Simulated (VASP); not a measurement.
Runs of VASP 6.6.1 on Re. The structure is that of space group Fm-3m (No. 225), or close to it. The cells are those of the table. This isn't the form of Re at room conditions, which is hcp.

```tsv
cell	gap on the mesh (eV)	pressure (GPa)
a = 2.780 Å, angles 60.0°, 1 atom	none	-10.9
a = 2.697 Å, angles 60.0°, 1 atom	none	(b)
a = 2.753 Å, angles 60.0°, 1 atom	none	0.0
a = 2.807 Å, angles 60.0°, 1 atom	none	(a)
a = 2.725 Å, angles 60.0°, 1 atom	none	12.8
```

Alike in all rows: task single point; level r2SCAN; potentials or basis VASP PAW PBE potentials, release 64 (Re); no spin polarisation; k mesh 18 × 18 × 18; cutoff (eV) 520; smearing gaussian 0.1 eV.

Estimate the missing entries.

(a) -20.2; (b) 27.9.

Caveats: the PAW data sets were made with another functional, which shifts forces and pressure a little; spin-orbit coupling is left out, which moves the levels of the heavy elements; the cell stands under tension (at least some runs); the cell stands under pressure (at least some runs).

A k mesh can miss the band edges, and the runs leave out spin-orbit coupling on Re.

A gap of «none» marks levels without a gap at the run's occupations.

Cost: 5 timed runs behind this (r2SCAN single point) took 1.7 to 2.2 min of wall time each (median 1.8 min), on one MPI rank of Intel Xeon 8481C. Launch command: `mpirun -np 1 vasp_std > vasp.out`. The hosts were shared with other jobs.
